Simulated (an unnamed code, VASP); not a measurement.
# Two plane-wave programs on Ti3Si

```
Ti Si
1.0
     5.62856    0.00000    0.00000
    -2.81428    4.87448    0.00000
     0.00000    0.00000    4.50395
Ti Si
6 2
Cartesian
  1.4509 0.8377 3.3780
  4.1777 0.8377 3.3780
  2.8143 3.1991 3.3780
  1.3634 4.0368 1.1260
  -1.3634 4.0368 1.1260
  0.0000 1.6753 1.1260
  0.0000 3.2497 3.3780
  2.8143 1.6248 1.1260
```

Alike in both runs: task single point; functional r2SCAN; k mesh 12 × 12 × 10; occupations gaussian, width 0.15 eV; no spin polarisation.

|  | VASP | unnamed code |
| --- | --- | --- |
| version | VASP 6.6.1 | unnamed code |
| potentials or method | VASP PAW PBE potentials, release 64 (Ti_sv, Si) | scalar-relativistic, plane waves, PAW |
| plane-wave cutoff (eV) | 520 | 500 |
| valence electrons in the cell | 80 | 80 |

|  | VASP | unnamed code | unnamed code less VASP |
| --- | --- | --- | --- |
| gap on the k mesh at the Fermi level (eV) | none | none | - |
| pressure (GPa) | 0.4 | 0.0 | -0.43 |
| traceless stress, the component that is largest in VASP (GPa) | -0.06 | -0.07 | -0.010 |
| rms of the force components (eV/Å) | 0.001 | 0.006 | +0.0055 |

VASP's potentials were made for PBE, not for r2SCAN. Atom by atom the forces differ by 0.005 eV/Å (rms over components). A gap of «none» marks a metal or a gap that the smearing closes.

How long it took:

|  | VASP | unnamed code |
| --- | --- | --- |
| wall time | not given | 34 s |
| run on | 1 core | 2 threads |
| processor | virtual AMD Turin | Arm Neoverse V2 |
| launch command | `mpirun -np 1 vasp_std > vasp.out` | `dft run input.yaml --threads 2 --pin off --max-ram 5120MiB --backend cpu --events-out ev --progress --plain --runs-dir out` |

Each time is that of a single run on a shared host, so it is rough. A run may also have computed things that aren't shown. The unnamed code was a development build.
